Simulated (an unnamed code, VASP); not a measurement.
One calculation of KCl, two programs

```
K Cl
1.0
     0.00000   -3.12070   -2.90225
    -3.12070    0.00000   -2.90225
     3.12070    3.12070   -5.80451
K Cl
2 2
Direct
  0.50000 0.50000 0.50000
  0.00000 0.00000 0.00000
  0.78299 0.76486 0.75000
  0.21701 0.23514 0.25000
```

Change from the starting cell: mode 7 frozen in at -0.187 Å, normal strain along z -0.0700.

Alike in both runs: task single point; functional PBEsol; k mesh 6 × 6 × 6; occupations gaussian, width 0.05 eV; no spin polarisation.

```csv
,VASP,unnamed code
version,VASP 6.6.1,unnamed code
potentials or method,"VASP PAW PBE potentials, release 64 (K_sv, Cl)","scalar-relativistic, plane waves, PAW"
plane-wave cutoff (eV),520,420
valence electrons in the cell,32,32
```

VASP gave:

| Item | Value |
| --- | --- |
| gap on the k mesh at the Fermi level (eV) | 5.20 |
| least direct gap on the mesh (eV) | 5.20 |
| pressure (GPa) | 2.6 |
| traceless stress, the component that is largest in VASP (GPa) | 3.75 |
| rms of the force components (eV/Å) | 0.249 |

**Question.** What did the unnamed code give for the same quantities?

**Answer.** gap on the k mesh at the Fermi level (eV): 5.20; least direct gap on the mesh (eV): 5.20; pressure (GPa): 2.5; traceless stress, the component that is largest in VASP (GPa): 3.67; rms of the force components (eV/Å): 0.244.

VASP's potentials were made for PBE, not for PBEsol. Atom by atom the forces differ by 0.005 eV/Å (rms over components).

Time and hardware:

- unnamed code: 6 s of wall time on 1 thread of an Intel Xeon 6975P-C (Granite Rapids), started by `dft run input.yaml --threads 1 --pin off --max-ram 2048MiB --backend cpu --events-out ev --progress --plain --runs-dir out`.

Each run was timed once on a shared host, so it is rough. A time includes anything else that the run computed. The unnamed code was a development build.
